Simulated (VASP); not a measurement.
# SnC2S2N2 (P1) in VASP: notebook

SnC2S2N2 is run at these levels: PBE; tasks: single point.

Program: VASP 6.6.1. These are calculated values, not measurements. Logs are shortened: lines on timing, memory, paths and dates and some standing lists are left out, and cuts for length are marked.

### Step 1. The cell of the first run

The typed cell holds 14 atoms: a = 4.943 Å, b = 5.743 Å, c = 10.317 Å, α = 100.37°, β = 97.32°, γ = 93.22°.

### Step 2. Single point, PBE

Input file INCAR:

```
PREC = Accurate
ENCUT = 520
EDIFF = 1E-6
ISMEAR = 1
SIGMA = 0.15
LREAL = F
LASPH = T
NELM = 100
ALGO = Normal
ISIF = 2
LWAVE = F
LCHARG = T
GGA = PE
LELF = T
LVHAR = T
NBANDS = 57
```

Input file KPOINTS:

```
regular mesh
0
Gamma
  3 3 2
```

Input file POSCAR:

```
SnC2S2N2
1.0
    4.9428180000      0.0000000000      0.0000000000
   -0.3230990000      5.7342240000      0.0000000000
   -1.3138200000     -1.9339510000     10.0488870000
Sn S N C
2 4 4 4
Direct
    0.6722831013      0.1860555312      0.2486852524
    0.3257874398      0.8136020132      0.7550326718
    0.2843872363      0.8612041059      0.0886781790
    0.7590553801      0.1575247371      0.9065400974
    0.1373516811      0.2826067025      0.6432200899
    0.8315588815      0.7004694237      0.3556995914
    0.3649796741      0.3962556739      0.1375959348
    0.6313347317      0.6022865889      0.8452516184
    0.4296140992      0.2186327034      0.4227697057
    0.5645750573      0.7876854059      0.5863134892
    0.3380552972      0.5910148668      0.1156532062
    0.6751466479      0.4134720917      0.8707628019
    0.3135654610      0.2468967589      0.5163963930
    0.6704038091      0.7415144592      0.4854983442
```

Potentials or basis: VASP PAW PBE potentials, release 64 (Sn_d, S, N, C).

The run is started by

```bash
> cat potpaw_PBE.64/Sn_d/POTCAR potpaw_PBE.64/S/POTCAR potpaw_PBE.64/N/POTCAR potpaw_PBE.64/C/POTCAR > POTCAR
> mpirun -np 1 vasp_std > vasp.out
```

OUTCAR:

```text
PREC = Accurate
   ENCUT = 520
   EDIFF = 1E-6
   ISMEAR = 1
   LREAL = F
   LASPH = T
   NELM = 100
   ISIF = 2
   GGA = PE

 ion  position               nearest neighbor table
   1  0.672  0.186  0.249-   9 2.27   7 2.31   3 2.75   6 2.99
   2  0.326  0.814  0.755-   8 2.21  10 2.21   4 2.91   5 3.10   5 3.25
   3  0.284  0.861  0.089-  11 1.65   1 2.75
   4  0.759  0.158  0.907-  12 1.64   2 2.91
   5  0.137  0.283  0.643-  13 1.65   2 3.10   2 3.25
   6  0.832  0.700  0.356-  14 1.63   1 2.99
   7  0.365  0.396  0.138-  11 1.19   1 2.31
   8  0.631  0.602  0.845-  12 1.19   2 2.21
   9  0.430  0.219  0.423-  13 1.18   1 2.27
  10  0.565  0.788  0.586-  14 1.22   2 2.21
  11  0.338  0.591  0.116-   7 1.19   3 1.65
  12  0.675  0.413  0.871-   8 1.19   4 1.64
  13  0.314  0.247  0.516-   9 1.18   5 1.65
  14  0.670  0.742  0.485-  10 1.22   6 1.63

  LATTYP: Found a triclinic cell.
 ALAT       =     4.9428180000
 B/A-ratio  =     3.6874768337
 C/A-ratio  =     1.4897646546
 COS(alpha) =     0.0003773937
 COS(beta)  =     0.6273693162
 COS(gamma) =     0.6499128488

  Lattice vectors:

 A1 = (   4.9428180000,   0.0000000000,   0.0000000000)
 A2 = (  11.8456540000,  -9.5344970000, -10.0488870000)
 A3 = (   4.6197190000,   5.7342240000,   0.0000000000)

Analysis of symmetry for initial positions (statically):
=====================================================================
 Subroutine PRICEL returns:
 Original cell was already a primitive cell.

 Routine SETGRP: Setting up the symmetry group for a
 triclinic supercell.

 Subroutine GETGRP returns: Found  1 space group operations
 (whereof  1 operations were pure point group operations)
 out of a pool of  2 trial point group operations.

The static configuration has the point symmetry C_1 .

Analysis of symmetry for dynamics (positions and initial velocities):
=====================================================================
 Subroutine PRICEL returns:
 Original cell was already a primitive cell.

 Routine SETGRP: Setting up the symmetry group for a
 triclinic supercell.

 Subroutine GETGRP returns: Found  1 space group operations
 (whereof  1 operations were pure point group operations)
 out of a pool of  2 trial point group operations.

The dynamic configuration has the point symmetry C_1 .

 Subroutine INISYM returns: Found  1 space group operations
 (whereof  1 operations are pure point group operations),
 and found     1 'primitive' translations

----------------------------------------------------------------------------------------

                                     Primitive cell

  volume of cell :     284.8179

  direct lattice vectors                    reciprocal lattice vectors
     4.942818000  0.000000000  0.000000000     0.202313741  0.011399514  0.028644957
    -0.323099000  5.734224000  0.000000000     0.000000000  0.174391513  0.033562388
    -1.313820000 -1.933951000 10.048887000     0.000000000  0.000000000  0.099513508

  length of vectors
     4.942818000  5.743319410 10.317287405     0.204649291  0.177591761  0.099513508

  position of ions in fractional coordinates (direct lattice)
     0.672283101  0.186055531  0.248685252
     0.325787440  0.813602013  0.755032672
     0.284387236  0.861204106  0.088678179
     0.759055380  0.157524737  0.906540097
     0.137351681  0.282606702  0.643220090
     0.831558882  0.700469424  0.355699591
     0.364979674  0.396255674  0.137595935
     0.631334732  0.602286589  0.845251618
     0.429614099  0.218632703  0.422769706
     0.564575057  0.787685406  0.586313489
     0.338055297  0.591014867  0.115653206
     0.675146648  0.413472092  0.870762802
     0.313565461  0.246896759  0.516396393
     0.670403809  0.741514459  0.485498344

  ion indices of the primitive-cell ions
   primitive index   ion index
                 1           1
                 2           2
                 3           3
                 4           4
                 5           5
                 6           6
                 7           7
                 8           8
                 9           9
                10          10
                11          11
                12          12
                13          13
                14          14

----------------------------------------------------------------------------------------

 KPOINTS: regular mesh

Automatic generation of k-mesh.
 Grid dimensions read from file:
 generate k-points for:    3    3    2

 Generating k-lattice:

  Cartesian coordinates                     Fractional coordinates (reciprocal lattice)
     0.067437914  0.003799838  0.009548319     0.333333333  0.000000000  0.000000000
     0.000000000  0.058130504  0.011187463     0.000000000  0.333333333  0.000000000
     0.000000000  0.000000000  0.049756754     0.000000000  0.000000000  0.500000000

  Length of vectors
     0.068216430  0.059197254  0.049756754

  Shift w.r.t. Gamma in fractional coordinates (k-lattice)
     0.000000000  0.000000000  0.000000000

 Subroutine IBZKPT returns following result:
 ===========================================

 Found     10 irreducible k-points:

 Following reciprocal coordinates:
            Coordinates               Weight
  0.000000  0.000000  0.000000      1.000000
  0.333333 -0.000000 -0.000000      2.000000
  0.000000  0.333333 -0.000000      2.000000
  0.333333  0.333333 -0.000000      2.000000
 -0.333333  0.333333  0.000000      2.000000
  0.000000  0.000000  0.500000      1.000000
  0.333333 -0.000000  0.500000      2.000000
  0.000000  0.333333  0.500000      2.000000
  0.333333  0.333333  0.500000      2.000000
 -0.333333  0.333333  0.500000      2.000000
   k-points           NKPTS =     10   k-points in BZ     NKDIM =     10   number of bands    NBANDS=     57
   number of dos      NEDOS =    301   number of ions     NIONS =     14
   total plane-waves  NPLWV = 153600
   dimension x,y,z NGX =    40 NGY =   48 NGZ =   80
   dimension x,y,z NGXF=    80 NGYF=   96 NGZF=  160
   ions per type =               2   4   4   4
   NGX,Y,Z   is equivalent  to a cutoff of  13.45, 13.89, 12.89 a.u.
   NGXF,Y,Z  is equivalent  to a cutoff of  26.91, 27.79, 25.78 a.u.
 SYSTEM =  unknown system
   PREC   = accura    normal or accurate (medium, high low for compatibility)
   ISTART =      0    job   : 0-new  1-cont  2-samecut
   ICHARG =      2    charge: 1-file 2-atom 10-const
   ISPIN  =      1    spin polarized calculation?
   LNONCOLLINEAR =      F non collinear calculations
   LSORBIT =      F    spin-orbit coupling
   LASPH  =      T    aspherical Exc in radial PAW
   ENCUT  =  520.0 eV  38.22 Ry    6.18 a.u.   9.19 10.68 19.18*2*pi/ulx,y,z
   NELM   =    100;   NELMIN=  2; NELMDL= -5     # of ELM steps
   EDIFF  = 0.1E-05   stopping-criterion for ELM
   LREAL  =      F    real-space projection
   EDIFFG = 0.1E-04   stopping-criterion for IOM
   NSW    =      0    number of steps for IOM
   IBRION =     -1    ionic relax: 0-MD 1-quasi-New 2-CG
   NFREE  =      0    steps in history (QN), initial steepest desc. (CG)
   ISIF   =      2    stress and relaxation
   ISYM   =      2    0-nonsym 1-usesym 2-fastsym
   POTIM  = 0.5000    time-step for ionic-motion
   TEBEG  =    0.0;   TEEND  =   0.0 temperature during run
   PSTRESS=    0.0 pullay stress
   NELECT =      88.0000    total number of electrons
   NUPDOWN=      -1.0000    fix difference up-down
   EMIN   =  10.00;   EMAX   =-10.00  energy-range for DOS
   EFERMI =   0.00;   METHOD = LEGACY
   ISMEAR =     1;   SIGMA  =   0.15  broadening in eV -4-tet -1-fermi 0-gaus
   EFERMI_NEDOS =   21; number of points for ismear=-14 and -15
   IALGO  =     38    algorithm
   IMIX   =      4    mixing-type and parameters
     AMIX     =   0.40;   BMIX     =  1.00
     AMIX_MAG =   1.60;   BMIX_MAG =  1.00
  volume/ion in A,a.u.               =      20.34       137.29
  Fermi-wavevector in a.u.,A,eV,Ry     =   1.106743  2.091440 16.665494  1.224879
  Thomas-Fermi vector in A             =   2.243248
   LORBIT       =      0    0 simple, 1 ext, 2 COOP (PROOUT), +10 PAW based schemes
   GGA     = PE    functional components
   LHFCALC =     F    Hartree Fock is set to
   AEXX    =    0.0000 exact exchange contribution
   IVDW    =     0    specifies the selected vdW correction
   LEPSILON=     F    determine dielectric tensor
   LRPA    =     F    only Hartree local field effects (RPA)
 non-spin polarized calculation
 Methfessel and Paxton  Order N= 1 SIGMA  =   0.15
  energy-cutoff  :      520.00
  volume of cell :      284.82
 maximum number of plane-waves:      7689
 NGX is ok and might be reduce to    40

 number of electron      87.9999998 magnetization

 Free energy of the ion-electron system (eV)
  ---------------------------------------------------
  ext. energy  EPLUGINS =         0.00000000
  ---------------------------------------------------
  free energy    TOTEN  =       -92.13055747 eV

  energy without entropy =      -92.13677599  energy(sigma->0) =      -92.13263031

 E-fermi :   1.6588     XC(G=0):  -8.3631

 val. band max:        1.5689681426   @ k =   0.0000   0.3333  -0.0000
 cond. band min:       4.2729669466   @ k =   0.0000   0.3333  -0.0000
 fundamental gap:      2.7039988040
 Fermi energy:         1.6587907341

 k-point     1 :       0.0000    0.0000    0.0000
  band No.  band energies     occupation
      1     -19.1522      2.00000
      2     -19.1468      2.00000
      3     -19.1260      2.00000
      4     -19.0926      2.00000
      5     -19.0839      2.00000
      6     -18.9634      2.00000
[... 579 lines left out ...]
     55       6.7974      0.00000
     56       7.0452      0.00000
 [bands above 56 left out]

------------------------ aborting loop because EDIFF is reached ----------------------------------------

  FORCE on cell =-STRESS in cart. coord.  units (eV):
  Direction    XX          YY          ZZ          XY          YZ          ZX
  --------------------------------------------------------------------------------------
  -------------------------------------------------------------------------------------
  Total        1.1814374     -0.9532882     -1.5832445      0.8150597      0.9855387      3.5986365
  in kB        6.6459041     -5.3625034     -8.9061771      4.5849307      5.5439211     20.2433005
  external PRESSURE =      -2.5409255 kB  Pullay stress =       0.0000000 kB

 VOLUME and BASIS-vectors are now :
 -----------------------------------------------------------------------------
  energy-cutoff  :      520.00
  volume of cell :      284.82
      direct lattice vectors                 reciprocal lattice vectors
     4.942818000  0.000000000  0.000000000     0.202313741  0.011399514  0.028644957
    -0.323099000  5.734224000  0.000000000     0.000000000  0.174391513  0.033562388
    -1.313820000 -1.933951000 10.048887000     0.000000000  0.000000000  0.099513508

 POSITION                                       TOTAL-FORCE (eV/Angst)
 -----------------------------------------------------------------------------------
      2.93613      0.58594      2.49901         0.118675     -0.017208      0.225262
      0.35546      3.20518      7.58724        -0.340161      0.254603     -0.068456
      1.01091      4.76684      0.89112        -0.229819     -1.007463     -0.028109
      2.50995     -0.84992      9.10972        -0.236175      0.555228     -0.229027
     -0.25748      0.37657      6.46365         0.565552      0.015742     -0.920398
      3.41660      3.32874      3.57438        -0.192140      0.145524      0.676631
      1.49522      2.00611      1.38269        -0.192488      0.673684     -0.142082
      1.81547      1.81897      8.49384         0.377464     -0.290413      0.209676
      1.49742      0.43607      4.24836         0.512136      0.081802     -0.897168
      1.76578      3.38286      5.89180         1.722749     -0.343659     -2.558055
      1.32804      3.16534      1.16219        -0.182175      0.194803      0.219584
      2.05951      0.68693      8.75020         0.408068     -0.634922      0.134869
      0.79167      0.41708      5.18921        -1.124797      0.010735      1.184982
      2.43624      3.31308      4.87872        -1.206888      0.361543      2.192289
 -----------------------------------------------------------------------------------
    total drift:                               -0.000097      0.000384      0.000742

  FREE ENERGIE OF THE ION-ELECTRON SYSTEM (eV)
  ---------------------------------------------------
  free  energy   TOTEN  =       -92.1305574711 eV

  energy  without entropy=      -92.1367759866  energy(sigma->0) =      -92.13263031
```

Run time: 3.9 min. Hardware: 1 thread of AMD EPYC 9R14 (Zen 4), shared host; peak memory 0.44 GiB.

What came out:

```
Free energy            : -92.1306 eV
Pressure               : -0.3 GPa
Largest force          : 3.103 eV/Å
Band gap on the k mesh : 2.70 eV
```

Forces in eV/Å, atoms in the order of the input:
```
Sn   0.119 -0.017  0.225
Sn  -0.340  0.255 -0.068
S   -0.230 -1.007 -0.028
S   -0.236  0.555 -0.229
S    0.566  0.016 -0.920
S   -0.192  0.146  0.677
N   -0.192  0.674 -0.142
N    0.377 -0.290  0.210
N    0.512  0.082 -0.897
N    1.723 -0.344 -2.558
C   -0.182  0.195  0.220
C    0.408 -0.635  0.135
C   -1.125  0.011  1.185
C   -1.207  0.362  2.192
```

Levels at points of the mesh, in eV from the valence-band top:
```
           k point  band 41  band 42  band 43  band 44  band 45  band 46  band 47  band 48
(0.00, 0.00, 0.00)    -1.04    -0.88    -0.76    -0.50     2.75     3.03     3.32     3.61
(0.00, 0.00, 0.50)    -0.97    -0.88    -0.73    -0.62     2.76     3.03     3.26     3.36
```

Caveat: the k points lie up to 0.43 Å⁻¹ apart; spin-orbit coupling is left out, which moves the levels of the heavy elements; forces of over 1 eV/Å act on the atoms, so gaps and moduli don't describe the material at rest.

### Step 3. Single point, PBE

Input file INCAR:

```
ALGO     = Normal         # electronic algorithm
EDIFF    = 1E-6           # SCF threshold, eV
ENCUT    = 520            # plane-wave cutoff, eV
GGA      = PE             # functional
ISIF     = 2              # what is computed and relaxed
ISMEAR   = 1              # smearing method
LASPH    = True           # aspherical terms in the spheres
LCHARG   = True           # write CHGCAR
LELF     = True           # ELF
LREAL    = False          # projectors in reciprocal space
LVHAR    = True         
LWAVE    = False          # write WAVECAR
NBANDS   = 57             # bands
NELM     = 100            # most SCF steps
PREC     = Accurate       # precision mode
SIGMA    = 0.15           # smearing width, eV
```

Input file KPOINTS:

```
k-points
0
Gamma
  3 3 2
```

Input file POSCAR:

```
SnC2S2N2
1.0
    4.9428180000      0.0000000000      0.0000000000
   -0.3230990000      5.7342240000      0.0000000000
   -1.3138200000     -1.9339510000     10.0488870000
Sn S N C
2 4 4 4
Direct
    0.6697598482      0.1880993587      0.2517638023
    0.3266546971      0.8129519594      0.7540034036
    0.2944939465      0.8549281324      0.0852366038
    0.7561258067      0.1616597845      0.9061090049
    0.1470054068      0.2813076811      0.6450516361
    0.8150963863      0.7023461676      0.3529423706
    0.3624260233      0.3969923670      0.1360666112
    0.6491241133      0.6034143599      0.8466668000
    0.4261130915      0.2208306354      0.4248925279
    0.5662735183      0.7900473971      0.5816873053
    0.3419967680      0.5869558398      0.1092645385
    0.6823574514      0.4155812773      0.8723065549
    0.3163432792      0.2427540704      0.5207392620
    0.6561922462      0.7305118034      0.4816064704
```

Potentials or basis: VASP PAW PBE potentials, release 64 (Sn_d, S, N, C).

The run is started by

```bash
> cat potpaw_PBE.64/Sn_d/POTCAR potpaw_PBE.64/S/POTCAR potpaw_PBE.64/N/POTCAR potpaw_PBE.64/C/POTCAR > POTCAR
> mpirun -np 1 vasp_std > vasp.out
```

Wall time 3.8 min (1 thread of AMD EPYC 9R14 (Zen 4), shared host); peak memory 0.43 GiB.

Results (log left out):

```yaml
Free_energy: -92.0877 eV
Pressure: 2.4 GPa
Largest_force: 1.680 eV/Å
Band_gap_on_the_k_mesh: 2.76 eV
```

Forces on the atoms (eV/Å):
```
Sn   0.104  0.030  0.126
Sn   0.063  0.119  0.050
S   -0.406 -0.089 -0.302
S    0.055 -0.585  0.034
S   -0.306 -0.118  0.207
S    0.316 -0.084 -0.026
N    0.076 -0.781  0.044
N   -0.269  1.617 -0.365
N    0.566  0.007 -0.928
N   -0.592 -0.394  0.733
C   -0.313  0.693  0.346
C    0.493 -1.245  0.175
C   -0.340  0.202  0.064
C    0.553  0.630 -0.159
```

Stress tensor (GPa, compression positive):
```
 1.99 -0.20 -0.14
-0.20  2.87  0.05
-0.14  0.05  2.22
```

Levels at points of the mesh, in eV from the valence-band top:
| k point | band 40 | band 41 | band 42 | band 43 | band 44 | band 45 | band 46 | band 47 | band 48 | band 49 |
| --- | --- | --- | --- | --- | --- | --- | --- | --- | --- | --- |
| (0.00, 0.00, 0.00) | -1.06 | -0.96 | -0.88 | -0.69 | -0.51 | 2.81 | 3.00 | 3.41 | 3.68 | 3.74 |
| (0.00, 0.00, 0.50) | -0.99 | -0.91 | -0.88 | -0.71 | -0.60 | 2.81 | 3.04 | 3.33 | 3.46 | 3.71 |

Caveat: the k points lie up to 0.43 Å⁻¹ apart; spin-orbit coupling is left out, which moves the levels of the heavy elements; forces of over 1 eV/Å act on the atoms, so gaps and moduli don't describe the material at rest.
